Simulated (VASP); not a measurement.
# CsH (I4/mmm) in VASP: notebook, part 2 of 2

VASP 6.6.1. The steps go on from the part before.

## 4. Single point, r2SCAN (strain +0.000 along x and y, +0.080 along z)

Contents of POSCAR:

```
CsH
1.0
    0.0000000000      3.1880000000      3.4430400000
    3.1880000000      0.0000000000      3.4430400000
    3.1880000000      3.1880000000      0.0000000000
Cs H
1 1
Direct
    0.0000000000      0.0000000000      0.0000000000
    0.5000000000      0.5000000000      0.5000000000
```

Contents of INCAR.step1:

```
SYSTEM = CsH
  ALGO = Normal
  EDIFF = 1E-4
  ENCUT = 520
  GGA = PE
  ISMEAR = 0
  LASPH = .TRUE.
  LCHARG = .FALSE.
  LREAL = .FALSE.
  LWAVE = .TRUE.
  NBANDS = 12
  NELM = 60
  PREC = Accurate
  SIGMA = 0.05
```

Contents of INCAR.step2:

```
SYSTEM = CsH
  ALGO = Normal
  EDIFF = 1E-7
  ENCUT = 520
  ISIF = 2
  ISMEAR = 0
  ISTART = 1
  LASPH = .TRUE.
  LCHARG = .TRUE.
  LELF = .TRUE.
  LMIXTAU = .TRUE.
  LREAL = .FALSE.
  LVHAR = .TRUE.
  LWAVE = .FALSE.
  METAGGA = R2SCAN
  NBANDS = 12
  NELM = 60
  PREC = Accurate
  SIGMA = 0.05
```

Contents of KPOINTS:

```
k-points
0
G
  6 6 6
  0 0 0
```

Potentials or basis: VASP PAW PBE potentials, release 64 (Cs_sv, H).

Started as:

```console
$ cat potpaw_PBE.64/Cs_sv/POTCAR potpaw_PBE.64/H/POTCAR > POTCAR
$ cp INCAR.step1 INCAR
$ mpirun -np 1 vasp_std > vasp.out
$ cp INCAR.step2 INCAR
$ mpirun -np 1 vasp_std > vasp.out
```

OUTCAR:

```text
SYSTEM = CsH
   EDIFF = 1E-7
   ENCUT = 520
   ISIF = 2
   ISMEAR = 0
   ISTART = 1
   LASPH = .TRUE.
   LREAL = .FALSE.
   METAGGA = R2SCAN
   NELM = 60
   PREC = Accurate

 ion  position               nearest neighbor table
   1  0.000  0.000  0.000-
   2  0.500  0.500  0.500-

  LATTYP: Found a body centered tetragonal cell.
 ALAT       =     4.5085128368
 C/A-ratio  =     1.5273506474

  Lattice vectors:

 A1 = (  -3.1880000000,   0.0000000000,   3.4430400000)
 A2 = (   3.1880000000,   0.0000000000,   3.4430400000)
 A3 = (   0.0000000000,   3.1880000000,  -3.4430400000)

Analysis of symmetry for initial positions (statically):
=====================================================================
 Subroutine PRICEL returns:
 Original cell was already a primitive cell.

 Routine SETGRP: Setting up the symmetry group for a
 body centered tetragonal supercell.

 Subroutine GETGRP returns: Found 16 space group operations
 (whereof 16 operations were pure point group operations)
 out of a pool of 16 trial point group operations.

[... 173 lines left out ...]
      3      -8.6329      2.00000
      4      -8.6329      2.00000
      5      -1.9506      2.00000
      6       5.0211      0.00000
      7       5.2555      0.00000
      8       5.3731      0.00000
      9       5.3731      0.00000
     10       6.9961      0.00000
     11       7.4203      0.00000
     12       8.6965      0.00000
[... 331 lines left out ...]
 k-point    24 :       0.5000    0.0000    0.3333
  band No.  band energies     occupation
      1     -22.4292      2.00000
      2      -9.1724      2.00000
      3      -8.9462      2.00000
      4      -8.8818      2.00000
      5      -1.1851      2.00000
      6       3.3395      0.00000
      7       4.7801      0.00000
      8       6.3089      0.00000
      9       6.9436      0.00000
     10       8.1597      0.00000
     11       8.6707      0.00000
     12       9.3450      0.00000

 [... further k-points ...]

------------------------ aborting loop because EDIFF is reached ----------------------------------------

  FORCE on cell =-STRESS in cart. coord.  units (eV):
  Direction    XX          YY          ZZ          XY          YZ          ZX
  --------------------------------------------------------------------------------------
  -------------------------------------------------------------------------------------
  Total       -0.0603517     -0.0603517     -0.5430136      0.0000000      0.0000000     -0.0000000
  in kB       -1.3816296     -1.3816296    -12.4311878      0.0000000      0.0000000     -0.0000000
  external PRESSURE =      -5.0648157 kB  Pullay stress =       0.0000000 kB

 VOLUME and BASIS-vectors are now :
 -----------------------------------------------------------------------------
  energy-cutoff  :      520.00
  volume of cell :       69.99
      direct lattice vectors                 reciprocal lattice vectors
     0.000000000  3.188000000  3.443040000    -0.156838143  0.156838143  0.145220503
     3.188000000  0.000000000  3.443040000     0.156838143 -0.156838143  0.145220503
     3.188000000  3.188000000  0.000000000     0.156838143  0.156838143 -0.145220503

 POSITION                                       TOTAL-FORCE (eV/Angst)
 -----------------------------------------------------------------------------------
      0.00000      0.00000      0.00000        -0.000000      0.000000      0.000000
      3.18800      3.18800      3.44304         0.000000     -0.000000     -0.000000
 -----------------------------------------------------------------------------------
    total drift:                               -0.000000      0.000000      0.000000

  FREE ENERGIE OF THE ION-ELECTRON SYSTEM (eV)
  ---------------------------------------------------
  free  energy   TOTEN  =       -28.9668753829 eV

  energy  without entropy=      -28.9668753829  energy(sigma->0) =      -28.96687538
```

OUTCAR.step1:

```text
SYSTEM = CsH
   EDIFF = 1E-4
   ENCUT = 520
   GGA = PE
   ISMEAR = 0
   LASPH = .TRUE.
   LREAL = .FALSE.
[... 581 lines left out ...]
      0.00000      0.00000      0.00000         0.000000      0.000000      0.000000
      3.18800      3.18800      3.44304        -0.000000     -0.000000     -0.000000
 -----------------------------------------------------------------------------------
    total drift:                               -0.000000      0.000000      0.000000

  FREE ENERGIE OF THE ION-ELECTRON SYSTEM (eV)
  ---------------------------------------------------
  free  energy   TOTEN  =        -4.5367887630 eV

  energy  without entropy=       -4.5367887630  energy(sigma->0) =       -4.53678876
```

OSZICAR.step1:

```text
N       E                     dE             d eps       ncg     rms          rms(c)
DAV:   1     0.467886663145E+02    0.46789E+02   -0.39887E+03   720   0.675E+02
DAV:   2    -0.125674956146E+01   -0.48045E+02   -0.46245E+02   908   0.112E+02
DAV:   3    -0.533525855055E+01   -0.40785E+01   -0.40706E+01   912   0.356E+01
DAV:   4    -0.537238139248E+01   -0.37123E-01   -0.37120E-01   816   0.394E+00
DAV:   5    -0.537254288747E+01   -0.16149E-03   -0.16149E-03   944   0.263E-01    0.376E+00
DAV:   6    -0.465286465352E+01    0.71968E+00   -0.59720E-01   816   0.274E+00    0.156E+00
DAV:   7    -0.451248973234E+01    0.14037E+00   -0.64634E-01   804   0.261E+00    0.690E-01
DAV:   8    -0.454701967264E+01   -0.34530E-01   -0.87262E-02   788   0.110E+00    0.475E-01
DAV:   9    -0.453632156353E+01    0.10698E-01   -0.22290E-02   844   0.575E-01    0.431E-02
DAV:  10    -0.453666865718E+01   -0.34709E-03   -0.30426E-03   760   0.204E-01    0.301E-02
DAV:  11    -0.453682128485E+01   -0.15263E-03   -0.45580E-04   784   0.911E-02    0.298E-02
DAV:  12    -0.453678876305E+01    0.32522E-04   -0.10773E-04   776   0.456E-02
   1 F= -.45367888E+01 E0= -.45367888E+01  d E =-.169591E-17
```

Wall time 96 s (1 thread of Intel Xeon 8481C, shared host); peak memory 0.23 GiB.

Results:

```yaml
Free_energy: -28.9669 eV
Pressure: -0.5 GPa
Band_gap_on_the_k_mesh: 2.72 eV
```

Caveat: the cell differs from its parent crystal (strain +0.000 along x and y, +0.080 along z); the PAW data sets were made with another functional, which shifts forces and pressure a little; spin-orbit coupling is left out, which moves the levels of the heavy elements.

## 5. Single point, r2SCAN (strain +0.040 along x and y, +0.000 along z)

Contents of POSCAR:

```
CsH
1.0
    0.0000000000      3.3155200000      3.1880000000
    3.3155200000      0.0000000000      3.1880000000
    3.3155200000      3.3155200000      0.0000000000
Cs H
1 1
Direct
    0.0000000000      0.0000000000      0.0000000000
    0.5000000000      0.5000000000      0.5000000000
```

Contents of INCAR.step1:

```
ALGO = Normal ; EDIFF = 1E-4
ENCUT = 520 ; GGA = PE
ISMEAR = 0 ; LASPH = True
LCHARG = False ; LREAL = False
LWAVE = True ; NBANDS = 12
NELM = 100 ; PREC = Accurate
SIGMA = 0.05
```

Contents of INCAR.step2:

```
ALGO = Normal ; EDIFF = 1E-6
ENCUT = 520 ; ISIF = 2
ISMEAR = 0 ; ISTART = 1
LASPH = True ; LCHARG = False
LMIXTAU = True ; LREAL = False
LWAVE = False ; METAGGA = R2SCAN
NBANDS = 12 ; NELM = 100
PREC = Accurate ; SIGMA = 0.05
```

Contents of KPOINTS:

```
k-points
0
Gamma
  6 6 6
```

Started as:

```console
$ cat potpaw_PBE.64/Cs_sv/POTCAR potpaw_PBE.64/H/POTCAR > POTCAR
$ cp INCAR.step1 INCAR
$ mpirun -np 1 vasp_std > vasp.out
$ cp INCAR.step2 INCAR
$ mpirun -np 1 vasp_std > vasp.out
```

Wall time 81 s (1 thread of Intel Xeon 8481C, shared host); peak memory 0.22 GiB.

It converged, with:

| Quantity | Value |
| --- | --- |
| Free energy | -28.9756 eV |
| Pressure | -0.6 GPa |
| Band gap on the k mesh | 2.73 eV |

Stress tensor (GPa, compression positive):
```
-0.82  0.00  0.00
 0.00 -0.82  0.00
 0.00  0.00 -0.14
```

Levels at points of the mesh, in eV from the valence-band top:
```csv
k point,band 3,band 4,band 5,band 6,band 7,band 8
"(0.00, 0.00, 0.00)",-8.24,-8.19,-1.50,5.63,5.63,5.80
"(0.50, 0.00, 0.00)",-8.33,-8.27,0.00,2.73,5.14,5.41
"(0.50, 0.50, 0.00)",-8.48,-8.48,-0.95,3.56,5.99,8.25
"(0.50, 0.00, 0.50)",-8.42,-8.42,-0.95,3.68,5.64,8.15
```

Caveat: the cell differs from its parent crystal (strain +0.040 along x and y, +0.000 along z); the PAW data sets were made with another functional, which shifts forces and pressure a little; spin-orbit coupling is left out, which moves the levels of the heavy elements. A k mesh can miss the band edges.

## 6. Single point, r2SCAN (strain +0.080 along x and y, -0.040 along z)

Contents of POSCAR:

```
CsH
1.0
    0.0000000000      3.4430400000      3.0604800000
    3.4430400000      0.0000000000      3.0604800000
    3.4430400000      3.4430400000      0.0000000000
Cs H
1 1
Direct
    0.0000000000      0.0000000000      0.0000000000
    0.5000000000      0.5000000000      0.5000000000
```

Contents of INCAR.step1:

```
SYSTEM = CsH
ALGO = Normal
EDIFF = 1E-4
ENCUT = 520
GGA = PE
ISMEAR = 0
LASPH = .True.
LCHARG = .False.
LREAL = .False.
LWAVE = .True.
NBANDS = 12
NELM = 100
PREC = Accurate
SIGMA = 0.05
```

Contents of INCAR.step2:

```
SYSTEM = CsH
ALGO = Normal
EDIFF = 1E-7
ENCUT = 520
ISIF = 2
ISMEAR = 0
ISTART = 1
LASPH = .True.
LCHARG = .True.
LELF = .True.
LMIXTAU = .True.
LREAL = .False.
LVHAR = .True.
LWAVE = .False.
METAGGA = R2SCAN
NBANDS = 12
NELM = 100
PREC = Accurate
SIGMA = 0.05
```

Contents of KPOINTS:

```
k-points
0
Gamma
  6 6 6
  0 0 0
```

Potentials or basis: VASP PAW PBE potentials, release 64 (Cs_sv, H).

Started as:

```console
$ cat potpaw_PBE.64/Cs_sv/POTCAR potpaw_PBE.64/H/POTCAR > POTCAR
$ cp INCAR.step1 INCAR
$ mpirun -np 1 vasp_std > vasp.out
$ cp INCAR.step2 INCAR
$ mpirun -np 1 vasp_std > vasp.out
```

Wall time 82 s (1 thread of Intel Xeon 8481C, shared host); peak memory 0.22 GiB.

Results (log left out):

| Property | Result |
| --- | --- |
| Free energy | -28.9349 eV |
| Pressure | -0.6 GPa |
| Band gap on the k mesh | 2.71 eV |

Stress tensor (GPa, compression positive):
```
-1.26  0.00  0.00
 0.00 -1.26  0.00
 0.00  0.00  0.77
```

Levels at points of the mesh, in eV from the valence-band top:
```csv
k point,band 3,band 4,band 5,band 6,band 7,band 8
"(0.00, 0.00, 0.00)",-8.32,-8.21,-1.48,5.42,5.53,5.53
"(0.50, 0.00, 0.00)",-8.43,-8.28,0.00,2.71,4.86,5.69
"(0.50, 0.50, 0.00)",-8.59,-8.59,-0.93,3.42,6.29,8.03
"(0.50, 0.00, 0.50)",-8.43,-8.42,-0.94,3.81,5.26,7.50
```

Caveat: the cell differs from its parent crystal (strain +0.080 along x and y, -0.040 along z); the PAW data sets were made with another functional, which shifts forces and pressure a little; spin-orbit coupling is left out, which moves the levels of the heavy elements.

## 7. Summary

```csv
cell,gap on the mesh (eV),pressure (GPa)
"a = 4.512, b = 4.512, c = 4.689 Å, angles 58.7, 58.7, 62.6°, 2 atoms",2.67,-0.2
"a = 4.523, b = 4.523, c = 4.869 Å, angles 57.4, 57.4, 65.1°, 2 atoms",2.61,0.0
"a = 4.692, b = 4.692, c = 4.509 Å, angles 61.3, 61.3, 57.4°, 2 atoms",2.72,-0.5
"a = 4.600, b = 4.600, c = 4.689 Å, angles 59.4, 59.4, 61.3°, 2 atoms",2.73,-0.6
"a = 4.607, b = 4.607, c = 4.869 Å, angles 58.1, 58.1, 63.8°, 2 atoms",2.71,-0.6
```

Alike in all rows: task single point; level r2SCAN; potentials or basis VASP PAW PBE potentials, release 64 (Cs_sv, H); no spin polarisation; k mesh 6 × 6 × 6; cutoff (eV) 520; smearing gaussian 0.05 eV.

Caveats: the PAW data sets were made with another functional, which shifts forces and pressure a little; spin-orbit coupling is left out, which moves the levels of the heavy elements.

Total energies depend on the potentials used, so only differences within one code and one set of settings carry meaning.
